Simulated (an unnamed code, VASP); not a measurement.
Mn2Se: VASP beside the unnamed code

INCAR

```
PREC     = Accurate       # precision mode
ENCUT    = 500            # plane-wave cutoff, eV
EDIFF    = 1E-6           # SCF threshold, eV
ISMEAR   = 0              # smearing method
SIGMA    = 0.1            # smearing width, eV
LREAL    = False          # projectors in reciprocal space
LASPH    = True           # aspherical terms in the spheres
NELM     = 200            # most SCF steps
ALGO     = Normal         # electronic algorithm
ISIF     = 2              # what is computed and relaxed
LWAVE    = False          # write WAVECAR
LCHARG   = False          # write CHGCAR
ISPIN    = 2              # spin polarisation
MAGMOM   = 4 4 4 4 0 0    # initial moments
LORBIT   = 11             # projections on sites
LMAXMIX  = 4              # l up to which the mixer works
GGA      = PE             # functional
NBANDS   = 45             # bands
GGA_COMPAT= False
```

File KPOINTS:

```
regular mesh
0
Gamma
  4 4 4
```

File POSCAR:

```
Mn2Se
1.0
    4.9031674816      0.0000000000      0.0000000000
    0.0000000000      4.9031674816      0.0000000000
    0.0000000000      0.0000000000      4.9031674816
Mn Se
4 2
Direct
    0.2500000000      0.2500000000      0.2500000000
    0.2500000000      0.7500000000      0.7500000000
    0.7500000000      0.7500000000      0.2500000000
    0.7500000000      0.2500000000      0.7500000000
    0.0000000000      0.0000000000      0.0000000000
    0.5000000000      0.5000000000      0.5000000000
```

Input for the unnamed code:

```yaml
crystal:
  lattice:
    - [4.9031674816, 0.0, 0.0]
    - [0.0, 4.9031674816, 0.0]
    - [0.0, 0.0, 4.9031674816]
  atoms:
    - { symbol: Mn, position: [0.25, 0.25, 0.25], spin: 4.0 }
    - { symbol: Mn, position: [0.25, 0.75, 0.75], spin: 4.0 }
    - { symbol: Mn, position: [0.75, 0.75, 0.25], spin: 4.0 }
    - { symbol: Mn, position: [0.75, 0.25, 0.75], spin: 4.0 }
    - { symbol: Se, position: [0.0, 0.0, 0.0] }
    - { symbol: Se, position: [0.5, 0.5, 0.5] }
basis:
  ecutwfc: 420
kpoints:
  mp_grid: { grid: [4, 4, 4] }
hamiltonian:
  xc: pbe
scf:
  occupations: { method: gaussian, width: 0.1 }
  lower_state_search: "off"
output:
  forces: true
  stress: true
  eigenvalues: true
  populations: true
magnetization:
  spin_polarized: true
```

Alike in both runs: task single point; functional PBE; k mesh 4 × 4 × 4; occupations gaussian, width 0.1 eV; collinear spin.

|  | VASP | unnamed code |
| --- | --- | --- |
| version | VASP 6.6.1 | unnamed code |
| potentials or method | VASP PAW PBE potentials, release 64 (Mn_pv, Se) | scalar-relativistic, plane waves, PAW |
| plane-wave cutoff (eV) | 500 | 420 |
| valence electrons in the cell | 64 | 92 |

|  | VASP | unnamed code | unnamed code less VASP |
| --- | --- | --- | --- |
| gap on the k mesh at the Fermi level (eV) | none | none | - |
| pressure (GPa) | 26.9 | 26.6 | -0.28 |
| net moment per atom (μB) | 2.51 | 2.51 | +0.001 |
| size of the moment on the site where the two differ most (μB) | 3.54 | 3.18 | -0.358 |

Site moments also hang on the region over which each program counts them. A gap of «none» marks a metal or a gap that the smearing closes. VASP's potentials hold 64 valence electrons a cell and the unnamed code's 92, so a difference there can come from the potentials and not from the codes.

Time and hardware:

|  | VASP | unnamed code |
| --- | --- | --- |
| wall time | not given | 7.7 s |
| run on | 1 core | 1 thread |
| processor | Intel Xeon 8259CL | Intel Xeon 6975P-C (Granite Rapids) |
| launch command | `mpirun -np 1 vasp_std > vasp.out` | `dft run input.yaml --threads 1 --pin off --max-ram 2560MiB --backend cpu --events-out ev --progress --plain --runs-dir out` |

Each run was timed once on a host shared with other jobs, which can slow it. A time includes anything else that the run computed. The unnamed code was a development build. These times show the scale of the cost.
